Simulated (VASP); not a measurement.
# Tb2GeO in VASP: further runs, part 2 of 2

VASP 6.6.1. Earlier steps stand in the parts before.

## 5. Single point, PBE

This run uses another cell than the first one, of 21.43 Å³/atom.

Contents of INCAR:

```
SYSTEM = Tb2GeO
  ALGO = Normal
  EDIFF = 1E-6
  ENCUT = 600
  GGA = PE
  GGA_COMPAT = .FALSE.
  ISIF = 2
  ISMEAR = 0
  LASPH = .TRUE.
  LCHARG = .FALSE.
  LMAXMIX = 6
  LREAL = .FALSE.
  LWAVE = .FALSE.
  NBANDS = 27
  NELM = 200
  PREC = Accurate
  SIGMA = 0.15
```

Contents of KPOINTS:

```
k-points
0
G
  3 3 3
  0 0 0
```

Contents of POSCAR:

```
Tb2GeO
1.0
    3.9347237570      0.0000000000      0.0000000000
    0.0000000000      3.3058428971      3.2943319237
    0.0000000000     -3.3058428971      3.2943319237
Tb Ge O
2 1 1
Direct
    0.5000000000      0.9968295243      0.4967566154
    0.5000000000      0.4967566154      0.9968295243
    0.0000000000     -0.0043024085     -0.0043024085
    0.5000000000      0.4960995689      0.4960995689
```

The run is started by

```console
> cat potpaw_PBE.64/Tb_3/POTCAR potpaw_PBE.64/Ge_d/POTCAR potpaw_PBE.64/O/POTCAR > POTCAR
> mpirun -np 1 vasp_std > vasp.out
```

Wall time 10 s (1 thread of Intel Xeon 6975P-C (Granite Rapids), shared host); peak memory 0.22 GiB.

The run converged. Its results:

```
Free energy            : -25.7138 eV
Pressure               : 0.6 GPa
Largest force          : 0.016 eV/Å
Band gap on the k mesh : zero (bands 19 and 20 overlap by 0.49 eV)
```

Forces in eV/Å, atoms in the order of the input:
```
Tb   0.000 -0.001 -0.014
Tb   0.000  0.001 -0.014
Ge   0.000  0.000  0.016
O    0.000  0.000  0.013
```

Stress tensor (GPa, compression positive):
```
0.16 0.00 0.00
0.00 0.43 0.00
0.00 0.00 1.07
```

Levels at points of the mesh, in eV from the Fermi level:
| k point | band 15 | band 16 | band 17 | band 18 | band 19 | band 20 | band 21 | band 22 | band 23 | band 24 |
| --- | --- | --- | --- | --- | --- | --- | --- | --- | --- | --- |
| (0.00, 0.00, 0.00) | -2.96 | -2.75 | -0.82 | -0.30 | 0.43 | 0.44 | 0.94 | 1.53 | 1.94 | 1.97 |

Caveat: the k points lie up to 0.53 Å⁻¹ apart; spin-orbit coupling is left out, which moves the levels of the heavy elements; the 4f electrons are frozen in the core, so they carry no moment and show no levels; the run has no spin polarisation. Spin polarisation is off, so any magnetic state and its effect on volume and gap are missing.

## 6. Single point, PBE

This run uses another cell than the first one, of 19.22 Å³/atom.

Contents of INCAR:

```
SYSTEM = Tb2GeO
PREC = Accurate ; ENCUT = 600
EDIFF = 1E-6 ; ISMEAR = 0
SIGMA = 0.15 ; LREAL = .False.
LASPH = .True. ; NELM = 200
ALGO = Normal ; ISIF = 2
LWAVE = .False. ; LCHARG = .False.
GGA = PE ; NBANDS = 27
GGA_COMPAT = .False. ; LMAXMIX = 6
```

Contents of KPOINTS:

```
Automatic mesh
0
Gamma
  3 3 4
  0 0 0
```

Contents of POSCAR:

```
Tb2GeO
1.0
    4.8883559842      0.0000000000      0.0000000000
    0.0000000000      4.8883559842      0.0000000000
    0.0000000000      0.0000000000      3.2170422312
Tb Ge O
2 1 1
Direct
    0.0000000000      0.5000000000      0.5000000000
    0.5000000000      0.0000000000      0.5000000000
    0.0000000000      0.0000000000      0.0000000000
    0.5000000000      0.5000000000      0.0000000000
```

Potentials or basis: VASP PAW PBE potentials, release 64 (Tb_3, Ge_d, O), 4f in core.

The run is started by

```console
> cat potpaw_PBE.64/Tb_3/POTCAR potpaw_PBE.64/Ge_d/POTCAR potpaw_PBE.64/O/POTCAR > POTCAR
> mpirun -np 1 vasp_std > vasp.out
```

OUTCAR:

```text
SYSTEM = Tb2GeO
   PREC = Accurate
   ENCUT = 600
   EDIFF = 1E-6
   ISMEAR = 0
   LREAL = .False.
   LASPH = .True.
   NELM = 200
   ISIF = 2
   GGA = PE

 ion  position               nearest neighbor table
   1  0.000  0.500  0.500-   3 2.93   3 2.93   3 2.93   3 2.93   2 3.46   2 3.46   2 3.46   2 3.46

   2  0.500  0.000  0.500-   3 2.93   3 2.93   3 2.93   3 2.93   1 3.46   1 3.46   1 3.46   1 3.46

   3  0.000  0.000  0.000-   1 2.93   2 2.93   1 2.93   2 2.93   1 2.93   1 2.93   2 2.93   2 2.93

   4  0.500  0.500  0.000-

  LATTYP: Found a simple tetragonal cell.
 ALAT       =     4.8883559842
 C/A-ratio  =     0.6581031008

  Lattice vectors:

 A1 = (   4.8883559842,   0.0000000000,   0.0000000000)
 A2 = (   0.0000000000,   4.8883559842,   0.0000000000)
 A3 = (   0.0000000000,   0.0000000000,   3.2170422312)

Analysis of symmetry for initial positions (statically):
=====================================================================
 Subroutine PRICEL returns:
 Original cell was already a primitive cell.

 Routine SETGRP: Setting up the symmetry group for a
 simple tetragonal supercell.

[... 153 lines left out ...]
  energy without entropy =      -23.13874193  energy(sigma->0) =      -23.14725827

 E-fermi :   4.7725     XC(G=0): -10.9669

 val. band max:        4.7190662648   @ k =   0.3333   0.0000   0.0000
 cond. band min:       5.0939137118   @ k =   0.0000   0.0000   0.0000
 fundamental gap:      0.3748474469
 Fermi energy:         4.7724824577

 k-point     1 :       0.0000    0.0000    0.0000
  band No.  band energies     occupation
      1     -18.5831      2.00000
      2     -18.5562      2.00000
      3     -18.5562      2.00000
      4     -18.5145      2.00000
      5     -18.4915      2.00000
      6     -18.1577      2.00000
[... 259 lines left out ...]
     26       8.6898      0.00000
     27      10.0525      0.00000

------------------------ aborting loop because EDIFF is reached ----------------------------------------

  FORCE on cell =-STRESS in cart. coord.  units (eV):
  Direction    XX          YY          ZZ          XY          YZ          ZX
  --------------------------------------------------------------------------------------
  -------------------------------------------------------------------------------------
  Total       -0.0473065     -0.0473065     -0.0984549      0.0000000      0.0000000      0.0000000
  in kB       -0.9859371     -0.9859371     -2.0519440      0.0000000      0.0000000      0.0000000
  external PRESSURE =      -1.3412727 kB  Pullay stress =       0.0000000 kB

 VOLUME and BASIS-vectors are now :
 -----------------------------------------------------------------------------
  energy-cutoff  :      600.00
  volume of cell :       76.87
      direct lattice vectors                 reciprocal lattice vectors
     4.888355984  0.000000000  0.000000000     0.204567753  0.000000000  0.000000000
     0.000000000  4.888355984  0.000000000     0.000000000  0.204567753  0.000000000
     0.000000000  0.000000000  3.217042231     0.000000000  0.000000000  0.310844536

 POSITION                                       TOTAL-FORCE (eV/Angst)
 -----------------------------------------------------------------------------------
      0.00000      2.44418      1.60852         0.000000      0.000000      0.000000
      2.44418      0.00000      1.60852         0.000000      0.000000      0.000000
      0.00000      0.00000      0.00000         0.000000      0.000000      0.000000
      2.44418      2.44418      0.00000         0.000000      0.000000      0.000000
 -----------------------------------------------------------------------------------
    total drift:                               -0.000000      0.000000     -0.000000

  FREE ENERGIE OF THE ION-ELECTRON SYSTEM (eV)
  ---------------------------------------------------
  free  energy   TOTEN  =       -23.1557745958 eV

  energy  without entropy=      -23.1387419343  energy(sigma->0) =      -23.14725827
```

OSZICAR:

```text
N       E                     dE             d eps       ncg     rms          rms(c)
DAV:   1     0.309776882446E+03    0.30978E+03   -0.19841E+04   575   0.260E+03
DAV:   2     0.244679808699E+02   -0.28531E+03   -0.27415E+03   486   0.684E+02
DAV:   3    -0.223495477241E+02   -0.46818E+02   -0.45889E+02   597   0.157E+02
DAV:   4    -0.249375824132E+02   -0.25880E+01   -0.25751E+01   604   0.410E+01
DAV:   5    -0.249937546248E+02   -0.56172E-01   -0.56139E-01   686   0.605E+00    0.306E+01
DAV:   6    -0.235337871904E+02    0.14600E+01   -0.91376E+00   654   0.166E+01    0.209E+01
DAV:   7    -0.232571847919E+02    0.27660E+00   -0.32251E+00   577   0.902E+00    0.124E+01
DAV:   8    -0.231590036122E+02    0.98181E-01   -0.58554E-01   589   0.545E+00    0.800E-01
DAV:   9    -0.231564782171E+02    0.25254E-02   -0.10323E-01   633   0.332E+00    0.805E-01
DAV:  10    -0.231557836075E+02    0.69461E-03   -0.92460E-03   742   0.722E-01    0.271E-01
DAV:  11    -0.231557599637E+02    0.23644E-04   -0.93726E-04   625   0.612E-01    0.161E-01
DAV:  12    -0.231557754487E+02   -0.15485E-04   -0.79558E-05   686   0.134E-01    0.924E-03
DAV:  13    -0.231557752844E+02    0.16431E-06   -0.18358E-05   721   0.895E-02    0.262E-02
DAV:  14    -0.231557745958E+02    0.68862E-06   -0.69991E-06   673   0.347E-02
   1 F= -.23155775E+02 E0= -.23147258E+02  d E =-.170327E-01
```

Wall time 11 s (1 thread of Intel Xeon 6975P-C (Granite Rapids), shared host); peak memory 0.21 GiB.

Results:

* Free energy: -23.1558 eV
* Pressure: -0.1 GPa
* Band gap on the k mesh: zero (bands 19 and 20 overlap by 0.13 eV)

Levels at points of the mesh, in eV from the Fermi level:
| k point | band 17 | band 18 | band 19 | band 20 | band 21 | band 22 |
| --- | --- | --- | --- | --- | --- | --- |
| (0.00, 0.00, 0.00) | -0.75 | -0.68 | -0.41 | 0.32 | 0.32 | 0.69 |
| (0.00, 0.00, 0.50) | -4.06 | -1.38 | -1.38 | 0.47 | 3.80 | 3.98 |

Caveat: the k points lie up to 0.49 Å⁻¹ apart; spin-orbit coupling is left out, which moves the levels of the heavy elements; the 4f electrons are frozen in the core, so they carry no moment and show no levels; the run has no spin polarisation. With open d or f shells a metallic result of PBE can be an artefact of self-interaction; +U or a hybrid may open a gap.

## 7. Overview

| task | cell | k mesh | smearing | gap on the mesh (eV) | pressure (GPa) |
| --- | --- | --- | --- | --- | --- |
| single point | a = 4.998, b = 4.998, c = 4.814 Å, 4 atoms, atomic positions A | 4 × 4 × 2 | gaussian 0.15 eV | none | 0.7 |
| relaxation of cell and atoms | relaxed from a = 4.658, b = 4.658, c = 3.294 Å, 4 atoms, atomic positions B | 3 × 3 × 4 | gaussian 0.15 eV | none | 0.1 |
| single point | a = 4.667, b = 4.667, c = 3.935 Å, 4 atoms, atomic positions C | 4 × 4 × 4 | gaussian 0.1 eV | none | 0.5 |
| single point | a = 3.935, b = 4.667, c = 4.667 Å, angles 90.2, 90.0, 90.0°, 4 atoms, atomic positions D | 3 × 3 × 3 | gaussian 0.15 eV | none | 0.6 |
| single point | a = 4.888, b = 4.888, c = 3.217 Å, 4 atoms, atomic positions B | 3 × 3 × 4 | gaussian 0.15 eV | none | -0.1 |

Alike in all rows: level PBE; potentials or basis VASP PAW PBE potentials, release 64 (Tb_3, Ge_d, O), 4f in core; no spin polarisation; cutoff (eV) 600.

Caveats: all runs use coarse meshes; spin-orbit coupling is left out, which moves the levels of the heavy elements; the 4f electrons are frozen in the core, so they carry no moment and show no levels; the run has no spin polarisation.

Total energies depend on the potentials used, so only differences within one code and one set of settings carry meaning.
